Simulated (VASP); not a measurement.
Here is a VASP 6.6.1 calculation.

INCAR

```
SYSTEM = SiC3
PREC     = Accurate       ! precision mode
ENCUT    = 600            ! plane-wave cutoff, eV
EDIFF    = 1E-6           ! SCF threshold, eV
ISMEAR   = 0              ! smearing method
SIGMA    = 0.1            ! smearing width, eV
LREAL    = .False.        ! projectors in reciprocal space
LASPH    = .True.         ! aspherical terms in the spheres
NELM     = 100            ! most SCF steps
ALGO     = Normal         ! electronic algorithm
ISIF     = 3              ! what is computed and relaxed
LWAVE    = .False.        ! write WAVECAR
LCHARG   = .False.        ! write CHGCAR
GGA      = PE             ! functional
IBRION   = 2              ! ionic algorithm
NSW      = 80             ! ionic steps
EDIFFG   = -0.025         ! ionic threshold
```

Contents of KPOINTS:

```
regular mesh
0
Gamma
  3 3 3
  0 0 0
```

The input POSCAR:

```
SiC3
1.0
    2.7866593668      1.5991127598      3.2787904219
   -2.9929595441      1.6593429649      3.4239204637
   -0.0509892010     -3.2394529616      3.3420725605
Si C
2 6
Direct
    0.6237294071      0.6232277685      0.6251074969
    0.3842577781      0.3797177236      0.3830584459
    0.7026226083      0.1461917997      0.1374131195
    0.8424490731      0.2925119707      0.8594128626
    0.1434530641      0.7165629594      0.1384048657
    0.2894260273      0.8545656631      0.8399781913
    0.1542313927      0.1416858199      0.7118462805
    0.8598306493      0.8455362950      0.3047787376
```

Potentials or basis: VASP PAW PBE potentials, release 64 (Si, C).

The run is started by

```console
$ cat potpaw_PBE.64/Si/POTCAR potpaw_PBE.64/C/POTCAR > POTCAR
$ mpirun -np 1 vasp_std > vasp.out
```

(1) Estimate the space group after relaxing (to 0.1 Å).

(2) Predict the relaxed cell.

Results:

(1) R-3m (No. 166).

(2) a = 4.640 Å, b = 4.645 Å, c = 4.643 Å, α = 74.62°, β = 74.65°, γ = 74.65°.

Caveat: the k points lie up to 0.48 Å⁻¹ apart in the final cell.

Run time: the PBE cell relaxation behind this (8 atoms in its input) took 8.6 min (wall time) on one MPI rank of Intel Xeon 6975P-C (Granite Rapids). The host was shared with other jobs, which can slow a run.
